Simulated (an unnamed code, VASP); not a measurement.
**AlAs in VASP and in the unnamed code**

```
Al As
1.0
     3.96900    0.00000    0.00000
    -1.98450    3.43725    0.00000
     0.00000    0.00000   28.00000
Al As
1 1
Direct
  0.33333 0.66667 0.50000
  0.66667 0.33333 0.50000
```

Alike in both runs: task single point; functional PBE; dispersion D3(BJ); k mesh 9 × 9 × 1; occupations gaussian, width 0.02 eV; no spin polarisation.

|  | VASP | unnamed code |
| --- | --- | --- |
| version | VASP 6.6.1 | unnamed code |
| potentials or method | VASP PAW PBE potentials, release 64 (Al, As), cutoff 400 eV | scalar-relativistic, plane waves, PAW |
| valence electrons in the cell | 8 | 18 |

|  | VASP | unnamed code | unnamed code less VASP |
| --- | --- | --- | --- |
| gap on the k mesh at the Fermi level (eV) | 1.98 | 1.97 | -0.005 |
| least direct gap on the mesh (eV) | 2.45 | 2.47 | +0.015 |

VASP's potentials hold 8 valence electrons a cell and the unnamed code's 18, so a difference there can come from the potentials and not from the codes.

How long it took:

|  | VASP | unnamed code |
| --- | --- | --- |
| wall time | not given | 9.8 s |
| run on | 1 core | 1 thread |
| processor | Intel Xeon 6975P-C (Granite Rapids) | Arm Neoverse V2 |
| launch command | `mpirun -np 1 vasp_std > vasp.out` | `dft run input.yaml --threads 1 --pin off --max-ram 3072MiB --backend cpu --events-out ev --progress --plain --runs-dir out` |

Each run was timed once on a host shared with other jobs, which can slow it. A time includes anything else that the run computed. The unnamed code was a development build.
